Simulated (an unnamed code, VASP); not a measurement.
# Two plane-wave programs on SiTe

INCAR

```
ALGO = Normal ; EDIFF = 1E-6
EDIFFG = -0.01 ; ENCUT = 600
GGA = PS ; IBRION = 2
ISIF = 3 ; ISMEAR = -1
IVDW = 13 ; LASPH = True
LCHARG = False ; LREAL = False
LWAVE = False ; NELM = 80
NSW = 60 ; PREC = Accurate
SIGMA = 0.05
```

File KPOINTS:

```
k-points
0
Gamma
  8 8 6
```

POSCAR

```
SiTe
1.0
    3.7143358800      0.0000000000      0.0000000000
   -1.8571679400      3.2167092300      0.0000000000
    0.0000000000      0.0000000000      4.9763725600
Si Te
1 1
Direct
    0.0000000000      0.0000000000      0.5000000000
    0.0000000000      0.0000000000      0.0000000000
```

The input input.yaml:

```yaml
crystal:
  lattice:
    - [3.71433588, 0.0, 0.0]
    - [-1.85716794, 3.21670923, 0.0]
    - [0.0, 0.0, 4.97637256]
  atoms:
    - { symbol: Si, position: [0.0, 0.0, 0.5] }
    - { symbol: Te, position: [0.0, 0.0, 0.0] }
hamiltonian:
  xc: pbesol
  pseudopotentials: { kind: paw }
  dispersion: d4
kpoints:
  mp_grid: { grid: [8, 8, 6] }
scf:
  occupations: { method: fermi_dirac, width: 0.05 }
output:
  forces: true
  stress: true
  eigenvalues: true
relax:
  f_tol: 0.01
  max_steps: 40
  cell: { stress_tol: 0.05 }
```

Alike in both runs: task relaxation of cell and atoms; functional PBEsol; dispersion D4; k mesh 8 × 8 × 6; occupations fermi-dirac, width 0.05 eV; no spin polarisation.

```csv
,VASP,unnamed code
version,VASP 6.6.1,unnamed code
potentials or method,"VASP PAW PBE potentials, release 64 (Si, Te)",unnamed-code PAW
plane-wave cutoff (eV),600,420
valence electrons in the cell,10,20
```

|  | VASP | unnamed code | unnamed code less VASP |
| --- | --- | --- | --- |
| gap on the k mesh at the Fermi level, each at its own relaxed structure (eV) | none | none | - |
| relaxed volume (Å³/atom) | 22.72 | 22.69 | -0.030 |
| relaxed cell length with the largest relative difference (Å) | 5.446 | 5.441 | -0.0043 |

VASP's potentials were made for PBE, not for PBEsol. A gap of «none» marks a metal or a gap that the smearing closes. VASP's potentials hold 10 valence electrons a cell and the unnamed code's 20, so a difference there can come from the potentials and not from the codes.

Spin-orbit coupling is off throughout. Noted on VASP's run: the volume moved by over 15 %. Noted on the unnamed code's run: the volume moved by over 15 %; the plane-wave basis is chosen anew once the cell has moved, so the energies of steps on either side of that aren't comparable.

Time and hardware:

- unnamed code: 32 s of wall time on 2 threads of an Intel Xeon at 2.5 GHz (Skylake/Cascade Lake), started by `dft run input.yaml --threads 2 --pin off --max-ram 5632MiB --backend cpu --events-out ev --progress --plain --runs-dir out`.

Each time is that of a single run on a host shared with other jobs, which can slow it. The unnamed code's time covers its whole relaxation, of 10 steps. The unnamed code was a development build.
